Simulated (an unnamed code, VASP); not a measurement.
Rb: VASP beside the unnamed code

INCAR

```
PREC = Accurate ; ENCUT = 520
EDIFF = 1E-6 ; ISMEAR = 0
SIGMA = 0.05 ; LREAL = F
LASPH = T ; NELM = 100
ALGO = Fast ; ISIF = 2
LWAVE = F ; LCHARG = T
GGA = PE ; LELF = T
LVHAR = T ; NBANDS = 26
```

Contents of KPOINTS:

```
regular mesh
0
Gamma
  6 8 4
```

The input POSCAR:

```
Rb
1.0
    5.7400000000      0.0000000000      0.0000000000
    0.0000000000      4.6400000000      0.0000000000
    0.0000000000      0.0000000000     12.3800000000
Rb
4
Direct
    0.0470000000      0.2500000000      0.8930000000
    0.4530000000      0.7500000000      0.3930000000
    0.5470000000      0.2500000000      0.6070000000
    0.9609190723      0.7482046313      0.1054580511
```

Input for the unnamed code:

```yaml
crystal:
  lattice:
    - [5.74, 0.0, 0.0]
    - [0.0, 4.64, 0.0]
    - [0.0, 0.0, 12.38]
  atoms:
    - { symbol: Rb, position: [0.047, 0.25, 0.893] }
    - { symbol: Rb, position: [0.453, 0.75, 0.393] }
    - { symbol: Rb, position: [0.547, 0.25, 0.607] }
    - { symbol: Rb, position: [0.9609190723, 0.7482046313, 0.1054580511] }
basis:
  ecutwfc: 500
  fft_grid_basis: typed
kpoints:
  mp_grid: { grid: [6, 8, 4] }
hamiltonian:
  xc: pbe
  pseudopotentials: { kind: paw }
scf:
  occupations: { method: gaussian, width: 0.05 }
output:
  forces: true
  stress: true
  eigenvalues: true
  bader: true
  write_density: true
  volumetric_format: npy
```

Alike in both runs: task single point; functional PBE; k mesh 6 × 8 × 4; occupations gaussian, width 0.05 eV; no spin polarisation.

```csv
,VASP,unnamed code
version,VASP 6.6.1,unnamed code
potentials or method,"VASP PAW PBE potentials, release 64 (Rb_sv)","scalar-relativistic, plane waves, PAW"
plane-wave cutoff (eV),520,500
valence electrons in the cell,36,36
```

|  | VASP | unnamed code | unnamed code less VASP |
| --- | --- | --- | --- |
| gap on the k mesh at the Fermi level (eV) | none | none | - |
| pressure (GPa) | 1.1 | 1.1 | 0.00 |
| traceless stress, the component that is largest in VASP (GPa) | -1.72 | -1.71 | +0.003 |
| rms of the force components (eV/Å) | 0.453 | 0.451 | -0.0011 |

Atom by atom the forces differ by 0.001 eV/Å (rms over components). A gap of «none» marks a metal or a gap that the smearing closes.

Run times:

- unnamed code: 110 s of wall time on 1 thread of an Arm Neoverse V1, started by `dft run input.yaml --threads 1 --pin off --max-ram 2560MiB --backend cpu --events-out ev --progress --plain --runs-dir out`.

Each time is that of a single run on a shared host, so it is rough. A run may also have computed things that aren't shown. The unnamed code was a development build.
